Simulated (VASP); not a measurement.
# HfO2 in VASP: settings compared, part 2 of 2

VASP 6.6.1. Earlier steps stand in the parts before.

## (3) Single point, PBE

File INCAR:

```
SYSTEM = HfO2
PREC = Accurate
ENCUT = 520
EDIFF = 1E-7
ISMEAR = 0
SIGMA = 0.01
LREAL = .FALSE.
LASPH = .TRUE.
NELM = 100
ALGO = Normal
ISIF = 2
LWAVE = .FALSE.
LCHARG = .FALSE.
LDIPOL = .TRUE.
IDIPOL = 3
DIPOL = 0.5 0.5 0.303
GGA = PE
NBANDS = 18
```

File KPOINTS:

```
Automatic mesh
0
G
  9 9 1
  0 0 0
```

File POSCAR:

```
HfO2
1.0
    3.0960358552      0.0000000000      0.0000000000
   -1.5480179276      2.6812457016      0.0000000000
    0.0000000000      0.0000000000     29.6840926408
Hf O
1 2
Direct
    0.3333333333      0.6666666667      0.3031926934
    0.6666666667      0.3333333333      0.3420346023
    0.6666666667      0.3333333333      0.2643507846
```

Potentials or basis: VASP PAW PBE potentials, release 64 (Hf_pv, O).

Run with:

```bash
$ cat potpaw_PBE.64/Hf_pv/POTCAR potpaw_PBE.64/O/POTCAR > POTCAR
$ mpirun -np 1 vasp_std > vasp.out
```

OUTCAR:

```text
SYSTEM = HfO2
   PREC = Accurate
   ENCUT = 520
   EDIFF = 1E-7
   ISMEAR = 0
   LREAL = .FALSE.
   LASPH = .TRUE.
   NELM = 100
   ISIF = 2
   GGA = PE

 ion  position               nearest neighbor table
   1  0.333  0.667  0.303-   3 2.13   3 2.13   3 2.13   2 2.13   2 2.13   2 2.13
   2  0.667  0.333  0.342-   1 2.13   1 2.13   1 2.13
   3  0.667  0.333  0.264-   1 2.13   1 2.13   1 2.13

  LATTYP: Found a hexagonal cell.
 ALAT       =     3.0960358552
 C/A-ratio  =     9.5877741826

  Lattice vectors:

 A1 = (   3.0960358552,   0.0000000000,   0.0000000000)
 A2 = (  -1.5480179276,   2.6812457016,   0.0000000000)
 A3 = (   0.0000000000,   0.0000000000,  29.6840926408)

Analysis of symmetry for initial positions (statically):
=====================================================================
 Subroutine PRICEL returns:
 Original cell was already a primitive cell.

 Routine SETGRP: Setting up the symmetry group for a
 hexagonal supercell.

 Subroutine GETGRP returns: Found 12 space group operations
 (whereof  6 operations were pure point group operations)
 out of a pool of 24 trial point group operations.

The static configuration has the point symmetry C_3v.
 The point group associated with its full space group is D_3h.

Analysis of symmetry for dynamics (positions and initial velocities):
=====================================================================
 Subroutine PRICEL returns:
 Original cell was already a primitive cell.

 Routine SETGRP: Setting up the symmetry group for a
 hexagonal supercell.

 Subroutine GETGRP returns: Found 12 space group operations
 (whereof  6 operations were pure point group operations)
 out of a pool of 24 trial point group operations.

The dynamic configuration has the point symmetry C_3v.
 The point group associated with its full space group is D_3h.

 Subroutine INISYM returns: Found 12 space group operations
 (whereof  6 operations are pure point group operations),
 and found     1 'primitive' translations

----------------------------------------------------------------------------------------

                                     Primitive cell

  volume of cell :     246.4146

  direct lattice vectors                    reciprocal lattice vectors
     3.096035855  0.000000000  0.000000000     0.322993675  0.186480485  0.000000000
    -1.548017928  2.681245702  0.000000000     0.000000000  0.372960971  0.000000000
     0.000000000  0.000000000 29.684092641     0.000000000  0.000000000  0.033688077

  length of vectors
     3.096035855  3.096035855 29.684092641     0.372960971  0.372960971  0.033688077

  position of ions in fractional coordinates (direct lattice)
     0.333333333  0.666666667  0.303192693
     0.666666667  0.333333333  0.342034602
     0.666666667  0.333333333  0.264350785

  ion indices of the primitive-cell ions
   primitive index   ion index
                 1           1
                 2           2
                 3           3

----------------------------------------------------------------------------------------

[... 32 lines left out ...]
  0.222222  0.111111  0.000000     12.000000
  0.333333  0.111111  0.000000     12.000000
  0.444444  0.111111  0.000000      6.000000
  0.222222  0.222222  0.000000      6.000000
  0.333333  0.222222  0.000000     12.000000
  0.333333  0.333333  0.000000      2.000000
   k-points           NKPTS =     12   k-points in BZ     NKDIM =     12   number of bands    NBANDS=     18
   number of dos      NEDOS =    301   number of ions     NIONS =      3
   total plane-waves  NPLWV = 129024
   dimension x,y,z NGX =    24 NGY =   24 NGZ =  224
   dimension x,y,z NGXF=    48 NGYF=   48 NGZF=  448
   ions per type =               1   2
   NGX,Y,Z   is equivalent  to a cutoff of  12.89, 12.89, 12.55 a.u.
   NGXF,Y,Z  is equivalent  to a cutoff of  25.77, 25.77, 25.09 a.u.
 SYSTEM =  HfO2
   PREC   = accura    normal or accurate (medium, high low for compatibility)
   ISTART =      0    job   : 0-new  1-cont  2-samecut
   ICHARG =      2    charge: 1-file 2-atom 10-const
   ISPIN  =      1    spin polarized calculation?
   LNONCOLLINEAR =      F non collinear calculations
   LSORBIT =      F    spin-orbit coupling
   LASPH  =      T    aspherical Exc in radial PAW
   ENCUT  =  520.0 eV  38.22 Ry    6.18 a.u.   5.76  5.76 55.19*2*pi/ulx,y,z
   NELM   =    100;   NELMIN=  2; NELMDL= -5     # of ELM steps
   EDIFF  = 0.1E-06   stopping-criterion for ELM
   LREAL  =      F    real-space projection
   EDIFFG = 0.1E-05   stopping-criterion for IOM
   NSW    =      0    number of steps for IOM
   IBRION =     -1    ionic relax: 0-MD 1-quasi-New 2-CG
   NFREE  =      0    steps in history (QN), initial steepest desc. (CG)
   ISIF   =      2    stress and relaxation
   ISYM   =      2    0-nonsym 1-usesym 2-fastsym
   POTIM  = 0.5000    time-step for ionic-motion
   TEBEG  =    0.0;   TEEND  =   0.0 temperature during run
   PSTRESS=    0.0 pullay stress
   NELECT =      22.0000    total number of electrons
   NUPDOWN=      -1.0000    fix difference up-down
   EMIN   =  10.00;   EMAX   =-10.00  energy-range for DOS
   EFERMI =   0.00;   METHOD = LEGACY
   ISMEAR =     0;   SIGMA  =   0.01  broadening in eV -4-tet -1-fermi 0-gaus
   EFERMI_NEDOS =   21; number of points for ismear=-14 and -15
   IALGO  =     38    algorithm
   IMIX   =      4    mixing-type and parameters
     AMIX     =   0.40;   BMIX     =  1.00
     AMIX_MAG =   1.60;   BMIX_MAG =  1.00
  volume/ion in A,a.u.               =      82.14       554.30
  Fermi-wavevector in a.u.,A,eV,Ry     =   0.731690  1.382693  7.284148  0.535370
  Thomas-Fermi vector in A             =   1.823969
   LORBIT       =      0    0 simple, 1 ext, 2 COOP (PROOUT), +10 PAW based schemes
   GGA     = PE    functional components
   LHFCALC =     F    Hartree Fock is set to
   AEXX    =    0.0000 exact exchange contribution
   IVDW    =     0    specifies the selected vdW correction
   LEPSILON=     F    determine dielectric tensor
   LRPA    =     F    only Hartree local field effects (RPA)
 non-spin polarized calculation
 Gauss-broadening in eV      SIGMA  =   0.01
  energy-cutoff  :      520.00
  volume of cell :      246.41
 maximum number of plane-waves:      6670
 NGX is ok and might be reduce to    24
   NGX = 11   NGY = 11   NGZ =111

 dipolmoment           0.000000      0.000000     -0.000003 electrons x Angstroem

 number of electron      21.9999999 magnetization

 dipolmoment           0.000000      0.000000      0.000001 electrons x Angstroem

 Free energy of the ion-electron system (eV)
  ---------------------------------------------------
  ext. energy  EPLUGINS =         0.00000000
  ---------------------------------------------------
  free energy    TOTEN  =       -28.13766009 eV

  energy without entropy =      -28.13766009  energy(sigma->0) =      -28.13766009

 E-fermi :  -6.4024     XC(G=0):  -2.0139

 val. band max:       -6.5476478712   @ k =   0.2222   0.1111   0.0000
 cond. band min:      -4.4585708572   @ k =   0.3333   0.2222   0.0000
 fundamental gap:      2.0890770139
 Fermi energy:        -6.4024379162

 k-point     1 :       0.0000    0.0000    0.0000
  band No.  band energies     occupation
      1     -36.4172      2.00000
      2     -36.0170      2.00000
      3     -36.0170      2.00000
      4     -24.4287      2.00000
      5     -22.2948      2.00000
      6     -11.0291      2.00000
[... 229 lines left out ...]
      5     -22.9415      2.00000
      6     -10.9533      2.00000
[... 10 lines left out ...]
     17       6.3996      0.00000
     18       6.5598      0.00000

------------------------ aborting loop because EDIFF is reached ----------------------------------------

 vacuum level on the upper side and lower side of the slab       (xc-potential included)        -0.008        -0.008

  FORCE on cell =-STRESS in cart. coord.  units (eV):
  Direction    XX          YY          ZZ          XY          YZ          ZX
  --------------------------------------------------------------------------------------
  -------------------------------------------------------------------------------------
  Total        0.6273943      0.6273943      0.6103180      0.0000000      0.0000000      0.0000000
  in kB        4.0792920      4.0792920      3.9682627      0.0000000      0.0000000      0.0000000
  external PRESSURE =       4.0422823 kB  Pullay stress =       0.0000000 kB

 VOLUME and BASIS-vectors are now :
 -----------------------------------------------------------------------------
  energy-cutoff  :      520.00
  volume of cell :      246.41
      direct lattice vectors                 reciprocal lattice vectors
     3.096035855  0.000000000  0.000000000     0.322993675  0.186480485  0.000000000
    -1.548017928  2.681245702  0.000000000     0.000000000  0.372960971  0.000000000
     0.000000000  0.000000000 29.684092641     0.000000000  0.000000000  0.033688077

 POSITION                                       TOTAL-FORCE (eV/Angst)
 -----------------------------------------------------------------------------------
     -0.00000      1.78750      9.00000         0.000000     -0.000000     -0.000000
      1.54802      0.89375     10.15299        -0.000000      0.000000      0.286329
      1.54802      0.89375      7.84701         0.000000      0.000000     -0.286329
 -----------------------------------------------------------------------------------
    total drift:                               -0.000000      0.000000      0.000072

  FREE ENERGIE OF THE ION-ELECTRON SYSTEM (eV)
  ---------------------------------------------------
  free  energy   TOTEN  =       -28.1376600904 eV

  energy  without entropy=      -28.1376600904  energy(sigma->0) =      -28.13766009

 vacuum level on the upper side and lower side of the slab         1.610         1.610
```

OSZICAR:

```text
N       E                     dE             d eps       ncg     rms          rms(c)
DAV:   1     0.147199052798E+03    0.14720E+03   -0.10116E+04   528   0.898E+02
DAV:   2    -0.143367668567E+02   -0.16154E+03   -0.15535E+03   620   0.211E+02
DAV:   3    -0.333163039036E+02   -0.18980E+02   -0.18918E+02   526   0.765E+01
[... 16 lines left out ...]
DAV:  20    -0.281376571688E+02   -0.48847E-05   -0.15575E-07   492   0.104E-03    0.329E-04
DAV:  21    -0.281376588484E+02   -0.16795E-05   -0.24537E-08   502   0.451E-04    0.664E-05
DAV:  22    -0.281376598227E+02   -0.97438E-06   -0.13548E-08   496   0.326E-04    0.820E-05
DAV:  23    -0.281376600056E+02   -0.18282E-06   -0.86610E-10   442   0.123E-04    0.315E-05
DAV:  24    -0.281376600904E+02   -0.84809E-07   -0.21606E-10   318   0.740E-05
   1 F= -.28137660E+02 E0= -.28137660E+02  d E =-.222375E-94
```

stdout:

```text
POSCAR found type information on POSCAR HfO
 POSCAR found :  2 types and       3 ions
 scaLAPACK will be used
 LDA part: xc-table for (Slater+PW92), standard interpolation
 POSCAR, INCAR and KPOINTS ok, starting setup
 FFT: planning ... GRIDC
 FFT: planning ... GRID_SOFT
 FFT: planning ... GRID
 WAVECAR not read
 entering main loop
```

Wall time 74 s (1 thread of Intel Xeon Platinum 8259CL at 2.50GHz (Skylake/Cascade Lake), shared host); peak memory 0.35 GiB.

Results:

```
Free energy            : -28.1377 eV
Largest force          : 0.286 eV/Å
Band gap on the k mesh : 2.09 eV, indirect (least direct gap 2.13 eV)
```

Forces on the atoms (eV/Å):
```
Hf   0.000  0.000  0.000
O    0.000  0.000  0.286
O    0.000  0.000 -0.286
```

Caveat: spin-orbit coupling is left out, which moves the levels of the heavy elements.

## (4) Single point, r2SCAN

POSCAR is that of step 3.

File INCAR.step1:

```
PREC = Accurate
ENCUT = 520
ISMEAR = 0
SIGMA = 0.01
LREAL = F
LASPH = T
NELM = 100
LDIPOL = T
IDIPOL = 3
DIPOL = 0.5 0.5 0.303
NBANDS = 18
GGA = PE
ALGO = Normal
EDIFF = 1E-4
LWAVE = T
LCHARG = F
```

File INCAR.step2:

```
PREC = Accurate
ENCUT = 520
EDIFF = 1E-6
ISMEAR = 0
SIGMA = 0.01
LREAL = F
LASPH = T
NELM = 100
ALGO = Normal
ISIF = 2
LWAVE = F
LCHARG = T
LDIPOL = T
IDIPOL = 3
DIPOL = 0.5 0.5 0.303
METAGGA = R2SCAN
LMIXTAU = T
LELF = T
LVHAR = T
LVACPOTAV = T
NBANDS = 18
ISTART = 1
```

File KPOINTS:

```
Automatic mesh
0
Gamma
  9 9 1
```

Run with:

```bash
$ cat potpaw_PBE.64/Hf_pv/POTCAR potpaw_PBE.64/O/POTCAR > POTCAR
$ cp INCAR.step1 INCAR
$ mpirun -np 1 vasp_std > vasp.out
$ cp INCAR.step2 INCAR
$ mpirun -np 1 vasp_std > vasp.out
```

Wall time 6.4 min (1 thread of Intel Xeon Platinum 8259CL at 2.50GHz (Skylake/Cascade Lake), shared host); peak memory 0.41 GiB.

It converged, with:

- Free energy: -66.0620 eV
- Largest force: 0.173 eV/Å
- Band gap on the k mesh: 2.52 eV, indirect (least direct gap 2.58 eV)
- Ionisation potential of the upper face: 8.60 eV

Forces on the atoms (eV/Å):
```
Hf   0.000  0.000  0.000
O    0.000  0.000 -0.173
O    0.000  0.000  0.173
```

Levels at points of the mesh, in eV from the valence-band top:
```
           k point  band 7  band 8  band 9  band 10  band 11  band 12  band 13  band 14  band 15  band 16
(0.00, 0.00, 0.00)   -3.24   -3.24   -1.85    -1.85    -0.20     4.20     6.05     6.73     6.73     7.35
```

Caveat: the PAW data sets were made with another functional, which shifts forces and pressure a little; spin-orbit coupling is left out, which moves the levels of the heavy elements.
